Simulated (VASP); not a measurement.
# HfTe5Mo (P6/mmm) in VASP: relaxation of cell and atoms with PBE

Aim: the relaxation of cell and atoms of HfTe5Mo with PBE.

All numbers are computed with VASP 6.6.1; they aren't measurements. Logs are shortened: lines on timing, memory, paths and dates and some standing lists are left out, and cuts for length are marked.

## (1) The cell of the first run

Symmetry: P6/mmm, No. 191, hexagonal system. The conventional cell has a = 5.876 Å, b = 5.876 Å, c = 6.836 Å, α = 90.00°, β = 90.00°, γ = 120.00°. Hf (site symmetry 6/mmm) has 18 Te at 3.39 to 4.51 Å and 2 Mo at 3.42 Å within 4.6 Å. Te (site symmetry -6m2) has 9 Te at 3.39 to 3.82 Å and 3 Hf at 3.39 Å within 4.5 Å. Te (site symmetry mmm) has 8 Te at 2.94 to 3.82 Å and 2 Mo at 2.94 Å within 3.9 Å. Within 3.9 Å of Mo (site symmetry 6/mmm) lie 6 Te at 2.94 Å and 2 Hf at 3.42 Å.

The cell was generated, and may not be a known phase.

## (2) Relaxation of cell and atoms, PBE

INCAR

```
SYSTEM = HfTe5Mo
ALGO = Normal ; EDIFF = 1E-7
EDIFFG = -0.08 ; ENCUT = 500
GGA = PE ; GGA_COMPAT = .False.
IBRION = 2 ; ISIF = 3
ISMEAR = 0 ; LASPH = .True.
LCHARG = .False. ; LREAL = .False.
LWAVE = .False. ; NELM = 120
NELMIN = 4 ; NSW = 36
PREC = Accurate ; SIGMA = 0.2
```

KPOINTS

```
k-points
0
Gamma
  3 3 3
  0 0 0
```

POSCAR

```
HfTe5Mo
1.0
    5.8758172200      0.0000000000      0.0000000000
   -2.9379086100      5.0886069800      0.0000000000
    0.0000000000      0.0000000000      6.8361331900
Hf Te Mo
1 5 1
Direct
    0.0000000000      0.0000000000      0.0000000000
    0.3333333300      0.6666666700      0.0000000000
    0.6666666700      0.3333333300      0.0000000000
    0.5000000000      0.0000000000      0.5000000000
    0.0000000000      0.5000000000      0.5000000000
    0.5000000000      0.5000000000      0.5000000000
    0.0000000000      0.0000000000      0.5000000000
```

Potentials or basis: VASP PAW PBE potentials, release 64 (Hf_pv, Te, Mo_sv).

Command:

```sh
$ cat potpaw_PBE.64/Hf_pv/POTCAR potpaw_PBE.64/Te/POTCAR potpaw_PBE.64/Mo_sv/POTCAR > POTCAR
$ mpirun -np 1 vasp_std > vasp.out
```

OUTCAR:

```text
SYSTEM = HfTe5Mo
   EDIFF = 1E-7
   EDIFFG = -0.08
   ENCUT = 500
   GGA = PE
   IBRION = 2
   ISIF = 3
   ISMEAR = 0
   LASPH = .True.
   LREAL = .False.
   NELM = 120
   NELMIN = 4
   NSW = 36
   PREC = Accurate

 ion  position               nearest neighbor table
   1  0.000  0.000  0.000-   2 3.39   3 3.39   2 3.39   3 3.39   3 3.39   2 3.39   7 3.42   7 3.42

   2  0.333  0.667  0.000-   3 3.39   1 3.39   3 3.39   1 3.39   1 3.39   3 3.39
   3  0.667  0.333  0.000-   2 3.39   1 3.39   2 3.39   1 3.39   1 3.39   2 3.39
   4  0.500  0.000  0.500-   5 2.94   6 2.94   6 2.94   5 2.94   7 2.94   7 2.94
   5  0.000  0.500  0.500-   4 2.94   7 2.94   7 2.94   4 2.94   6 2.94   6 2.94
   6  0.500  0.500  0.500-   4 2.94   7 2.94   4 2.94   7 2.94   5 2.94   5 2.94
   7  0.000  0.000  0.500-   5 2.94   6 2.94   5 2.94   6 2.94   4 2.94   4 2.94   1 3.42   1 3.42

  LATTYP: Found a hexagonal cell.
 ALAT       =     5.8758172200
 C/A-ratio  =     1.1634353034

  Lattice vectors:

 A1 = (   5.8758172200,   0.0000000000,   0.0000000000)
 A2 = (  -2.9379086100,   5.0886069800,   0.0000000000)
 A3 = (   0.0000000000,   0.0000000000,   6.8361331900)

Analysis of symmetry for initial positions (statically):
=====================================================================
 Subroutine PRICEL returns:
 Original cell was already a primitive cell.

 Routine SETGRP: Setting up the symmetry group for a
 hexagonal supercell.

 Subroutine GETGRP returns: Found 24 space group operations
 (whereof 24 operations were pure point group operations)
 out of a pool of 24 trial point group operations.

The static configuration has the point symmetry D_6h.

Analysis of symmetry for dynamics (positions and initial velocities):
=====================================================================
 Subroutine PRICEL returns:
 Original cell was already a primitive cell.

 Routine SETGRP: Setting up the symmetry group for a
 hexagonal supercell.

 Subroutine GETGRP returns: Found 24 space group operations
 (whereof 24 operations were pure point group operations)
 out of a pool of 24 trial point group operations.

The dynamic configuration has the point symmetry D_6h.

 Subroutine INISYM returns: Found 24 space group operations
 (whereof 24 operations are pure point group operations),
 and found     1 'primitive' translations

----------------------------------------------------------------------------------------

                                     Primitive cell

  volume of cell :     204.3985

  direct lattice vectors                    reciprocal lattice vectors
     5.875817220  0.000000000  0.000000000     0.170189092  0.098258718  0.000000000
    -2.937908610  5.088606980  0.000000000     0.000000000  0.196517437  0.000000000
     0.000000000  0.000000000  6.836133190     0.000000000  0.000000000  0.146281527

  length of vectors
     5.875817220  5.875817220  6.836133190     0.196517437  0.196517437  0.146281527

  position of ions in fractional coordinates (direct lattice)
     0.000000000  0.000000000  0.000000000
     0.333333330  0.666666670  0.000000000
     0.666666670  0.333333330  0.000000000
     0.500000000  0.000000000  0.500000000
     1.000000000  0.500000000  0.500000000
     0.500000000  0.500000000  0.500000000
     0.000000000  0.000000000  0.500000000

  ion indices of the primitive-cell ions
   primitive index   ion index
                 1           1
                 2           2
                 3           3
                 4           4
                 5           5
                 6           6
                 7           7

----------------------------------------------------------------------------------------

 KPOINTS: k-points

Automatic generation of k-mesh.
 Grid dimensions read from file:
 generate k-points for:    3    3    3

 Generating k-lattice:

  Cartesian coordinates                     Fractional coordinates (reciprocal lattice)
     0.056729697  0.032752906  0.000000000     0.333333333 -0.000000000  0.000000000
     0.000000000  0.065505812  0.000000000     0.000000000  0.333333333  0.000000000
     0.000000000  0.000000000  0.048760509     0.000000000  0.000000000  0.333333333

  Length of vectors
     0.065505812  0.065505812  0.048760509

  Shift w.r.t. Gamma in fractional coordinates (k-lattice)
     0.000000000  0.000000000  0.000000000

 Subroutine IBZKPT returns following result:
 ===========================================

 Found      6 irreducible k-points:

 Following reciprocal coordinates:
            Coordinates               Weight
  0.000000  0.000000  0.000000      1.000000
  0.333333  0.000000  0.000000      6.000000
  0.333333  0.333333  0.000000      2.000000
  0.000000  0.000000  0.333333      2.000000
  0.333333  0.000000  0.333333     12.000000
  0.333333  0.333333  0.333333      4.000000
   k-points           NKPTS =      6   k-points in BZ     NKDIM =      6   number of bands    NBANDS=     32
   number of dos      NEDOS =    301   number of ions     NIONS =      7
   total plane-waves  NPLWV = 115200
   dimension x,y,z NGX =    48 NGY =   48 NGZ =   50
   dimension x,y,z NGXF=    96 NGYF=   96 NGZF=  100
   ions per type =               1   5   1
   NGX,Y,Z   is equivalent  to a cutoff of  13.58, 13.58, 12.16 a.u.
   NGXF,Y,Z  is equivalent  to a cutoff of  27.16, 27.16, 24.32 a.u.
 SYSTEM =  HfTe5Mo
   PREC   = accura    normal or accurate (medium, high low for compatibility)
   ISTART =      0    job   : 0-new  1-cont  2-samecut
   ICHARG =      2    charge: 1-file 2-atom 10-const
   ISPIN  =      1    spin polarized calculation?
   LNONCOLLINEAR =      F non collinear calculations
   LSORBIT =      F    spin-orbit coupling
   LASPH  =      T    aspherical Exc in radial PAW
   ENCUT  =  500.0 eV  36.75 Ry    6.06 a.u.  10.71 10.71 12.46*2*pi/ulx,y,z
   NELM   =    120;   NELMIN=  4; NELMDL= -5     # of ELM steps
   EDIFF  = 0.1E-06   stopping-criterion for ELM
   LREAL  =      F    real-space projection
   EDIFFG = -.8E-01   stopping-criterion for IOM
   NSW    =     36    number of steps for IOM
   IBRION =      2    ionic relax: 0-MD 1-quasi-New 2-CG
   NFREE  =      1    steps in history (QN), initial steepest desc. (CG)
   ISIF   =      3    stress and relaxation
   ISYM   =      2    0-nonsym 1-usesym 2-fastsym
   POTIM  = 0.5000    time-step for ionic-motion
   TEBEG  =    0.0;   TEEND  =   0.0 temperature during run
   PSTRESS=    0.0 pullay stress
   NELECT =      54.0000    total number of electrons
   NUPDOWN=      -1.0000    fix difference up-down
   EMIN   =  10.00;   EMAX   =-10.00  energy-range for DOS
   EFERMI =   0.00;   METHOD = LEGACY
   ISMEAR =     0;   SIGMA  =   0.20  broadening in eV -4-tet -1-fermi 0-gaus
   EFERMI_NEDOS =   21; number of points for ismear=-14 and -15
   IALGO  =     38    algorithm
   IMIX   =      4    mixing-type and parameters
     AMIX     =   0.40;   BMIX     =  1.00
     AMIX_MAG =   1.60;   BMIX_MAG =  1.00
  volume/ion in A,a.u.               =      29.20       197.05
  Fermi-wavevector in a.u.,A,eV,Ry     =   1.050462  1.985085 15.013615  1.103470
  Thomas-Fermi vector in A             =   2.185466
   LORBIT       =      0    0 simple, 1 ext, 2 COOP (PROOUT), +10 PAW based schemes
   GGA     = PE    functional components
   LHFCALC =     F    Hartree Fock is set to
   AEXX    =    0.0000 exact exchange contribution
   IVDW    =     0    specifies the selected vdW correction
   LEPSILON=     F    determine dielectric tensor
   LRPA    =     F    only Hartree local field effects (RPA)
 conjugate gradient relaxation of ions
 non-spin polarized calculation
 Gauss-broadening in eV      SIGMA  =   0.20
  energy-cutoff  :      500.00
  volume of cell :      204.40
 maximum number of plane-waves:      5197
 NGX is ok and might be reduce to    48

--------------------------------------- Ionic step        1  -------------------------------------------

 number of electron      53.9999996 magnetization

 Free energy of the ion-electron system (eV)
  ---------------------------------------------------
  ext. energy  EPLUGINS =         0.00000000
  ---------------------------------------------------
  free energy    TOTEN  =       -31.37528905 eV

  energy without entropy =      -31.13526536  energy(sigma->0) =      -31.25527721

 E-fermi :   6.6536     XC(G=0):  -9.8818

 val. band max:        6.6436540853   @ k =   0.3333   0.0000   0.0000
 cond. band min:       6.6746849455   @ k =   0.0000   0.0000   0.0000
 fundamental gap:      0.0310308601
 Fermi energy:         6.6535528102

 k-point     1 :       0.0000    0.0000    0.0000
  band No.  band energies     occupation
      1     -54.2301      2.00000
      2     -28.3626      2.00000
      3     -28.3626      2.00000
      4     -28.2858      2.00000
      5     -25.8497      2.00000
      6     -25.7550      2.00000
[... 315 lines left out ...]
  FREE ENERGIE OF THE ION-ELECTRON SYSTEM (eV)
  ---------------------------------------------------
  free  energy   TOTEN  =       -31.4950166753 eV

  energy  without entropy=      -31.2839338225  energy(sigma->0) =      -31.38947525

[... ionic steps 4 to 14 ...]

--------------------------------------- Ionic step       15  -------------------------------------------

 number of electron      53.9999998 magnetization

------------------------ aborting loop because EDIFF is reached ----------------------------------------

  FORCE on cell =-STRESS in cart. coord.  units (eV):
  Direction    XX          YY          ZZ          XY          YZ          ZX
  --------------------------------------------------------------------------------------
  -------------------------------------------------------------------------------------
  Total        0.6678078      0.6678078     -0.8606573      0.0000000      0.0000000      0.0000000
  in kB        5.9604292      5.9604292     -7.6816816      0.0000000      0.0000000      0.0000000
  external PRESSURE =       1.4130589 kB  Pullay stress =       0.0000000 kB
[... 67 lines left out ...]
  energy  without entropy=      -32.0036212434  energy(sigma->0) =      -32.07249059

--------------------------------------- Ionic step       17  -------------------------------------------

 number of electron      53.9999998 magnetization

 Free energy of the ion-electron system (eV)
  ---------------------------------------------------
  ext. energy  EPLUGINS =         0.00000000
  ---------------------------------------------------
  free energy    TOTEN  =       -32.14565448 eV

  energy without entropy =      -32.00772580  energy(sigma->0) =      -32.07669014

 E-fermi :   8.2241     XC(G=0): -10.5136

 val. band max:        8.2063627767   @ k =   0.3333   0.0000   0.3333
 cond. band min:       8.2339440739   @ k =   0.3333   0.0000   0.0000
 fundamental gap:      0.0275812972
 Fermi energy:         8.2240556180

 k-point     1 :       0.0000    0.0000    0.0000
  band No.  band energies     occupation
      1     -52.0657      2.00000
      2     -26.3249      2.00000
      3     -26.3249      2.00000
      4     -26.0967      2.00000
      5     -23.4720      2.00000
      6     -23.4720      2.00000
[... 233 lines left out ...]
  FREE ENERGIE OF THE ION-ELECTRON SYSTEM (eV)
  ---------------------------------------------------
  free  energy   TOTEN  =       -32.1456544759 eV

  energy  without entropy=      -32.0077258026  energy(sigma->0) =      -32.07669014

 reached required accuracy - stopping structural energy minimisation
```

Run time: 18 min. Hardware: 1 thread of AMD EPYC 7R43 (Zen 3), shared host; peak memory 0.34 GiB.

Results:

| Quantity | Value |
| --- | --- |
| Free energy | -32.1457 eV |
| Relaxed volume | 25.71 Å³/atom |
| Relaxed cell | a = 6.229 Å, b = 6.229 Å, c = 5.356 Å, α = 90.00°, β = 90.00°, γ = 120.00° |
| Space group after relaxing (to 0.1 Å) | P6/mmm (No. 191) |
| Energy gained by relaxing | 110.1 meV/atom |
| Ionic steps | 17 |
| Pressure after relaxing | 0.1 GPa |
| Band gap on the k mesh | zero (bands 27 and 28 overlap by 0.15 eV) |

Stress tensor (GPa, compression positive):
```
 0.16  0.00  0.00
 0.00  0.16  0.00
 0.00  0.00 -0.15
```

The path:
| step | energy change (eV) | largest force (eV/Å) | pressure (GPa) | volume (Å³) |
| --- | --- | --- | --- | --- |
| 1 | 0.0000 | 0.0000 | -2.97 | 204.40 |
| 2 | -0.1072 | 0.0000 | 1.39 | 188.78 |
| 3 | -0.1197 | 0.0000 | 0.20 | 192.37 |
| 4 | -0.2265 | 0.0000 | 0.32 | 188.70 |
| 5 | -0.3458 | 0.0000 | 0.86 | 183.17 |
| 6 | -0.3169 | 0.0000 | 4.39 | 171.57 |
| 7 | -0.3619 | 0.0000 | 4.23 | 171.61 |
| 8 | -0.5177 | 0.0000 | 3.81 | 171.61 |
| 9 | -0.6534 | 0.0000 | 4.28 | 171.14 |
| 10 | -0.6637 | 0.0000 | 3.95 | 171.30 |
| 11 | -0.6636 | 0.0000 | 4.04 | 171.25 |
| 12 | -0.7175 | 0.0000 | 2.71 | 173.83 |
| 13 | -0.7583 | 0.0000 | -0.69 | 181.60 |
| 14 | -0.7636 | 0.0000 | 0.07 | 179.68 |
| 15 | -0.7636 | 0.0000 | 0.14 | 179.51 |
| 16 | -0.7661 | 0.0000 | 0.12 | 179.63 |
| 17 | -0.7704 | 0.0000 | 0.05 | 179.98 |

Final structure:
```
Hf Te Mo
1.0
     6.22904    0.00000    0.00000
    -3.11452    5.39451    0.00000
     0.00000    0.00000    5.35626
Hf Te Mo
1 5 1
Direct
  0.00000 0.00000 0.00000
  0.33333 0.66667 0.00000
  0.66667 0.33333 0.00000
  0.50000 0.00000 0.50000
  0.00000 0.50000 0.50000
  0.50000 0.50000 0.50000
  0.00000 0.00000 0.50000
```

Levels at points of the mesh, in eV from the Fermi level:
```
           k point  band 24  band 25  band 26  band 27  band 28  band 29  band 30  band 31
(0.00, 0.00, 0.00)    -1.78    -0.75    -0.75    -0.68    -0.04    -0.04     1.11     1.71
```

Caveat: the k points lie up to 0.39 Å⁻¹ apart in the final cell; a cell axis changed by over 15 % at a fixed basis, so the end point is rough; spin-orbit coupling is left out, which moves the levels of the heavy elements.

The gap in the log of VASP goes by the Fermi energy; the results here count the filled bands.